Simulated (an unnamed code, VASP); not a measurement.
# One calculation of NbP, two programs

```xyz
8
Lattice="3.3470 0.0000 0.0000 0.0000 3.3470 0.0000 0.0000 0.0000 25.4845" Properties=species:S:1:pos:R:3 pbc="T T T"
P     0.0000    0.0000    7.5000
P     1.6735    0.0000   10.3570
P     1.6735    1.6735   13.2140
P     0.0000    1.6735   16.0710
Nb    0.0000    1.6735    9.4135
Nb    0.0000    0.0000   12.2705
Nb    1.6735    0.0000   15.1275
Nb    1.6735    1.6735   17.9845
```

Alike in both runs: task single point; functional PBE; k mesh 10 × 10 × 1; occupations gaussian, width 0.1 eV; no spin polarisation.

|  | VASP | unnamed code |
| --- | --- | --- |
| version | VASP 6.6.1 | unnamed code |
| potentials or method | VASP PAW PBE potentials, release 64 (P, Nb_sv) | scalar-relativistic, plane waves, PAW |
| plane-wave cutoff (eV) | 520 | 420 |
| valence electrons in the cell | 72 | 72 |

```tsv
	VASP	unnamed code	unnamed code less VASP
gap on the k mesh at the Fermi level (eV)	none	none	-
rms of the force components (eV/Å)	0.405	0.403	-0.0021
```

A gap of «none» marks a metal or a gap that the smearing closes. The unnamed code's warnings: xc potential rough in thin density.

Cost of the runs:

- unnamed code: 67 s of wall time on 1 thread of an Intel Xeon at 2.7 GHz, started by `dft run input.yaml --threads 1 --pin off --max-ram 2560MiB --backend cpu --events-out ev --progress --plain --runs-dir out`.

Each run was timed once on a shared host, so it is rough. A run may also have computed things that aren't shown. The unnamed code was a development build. These times show the scale of the cost.
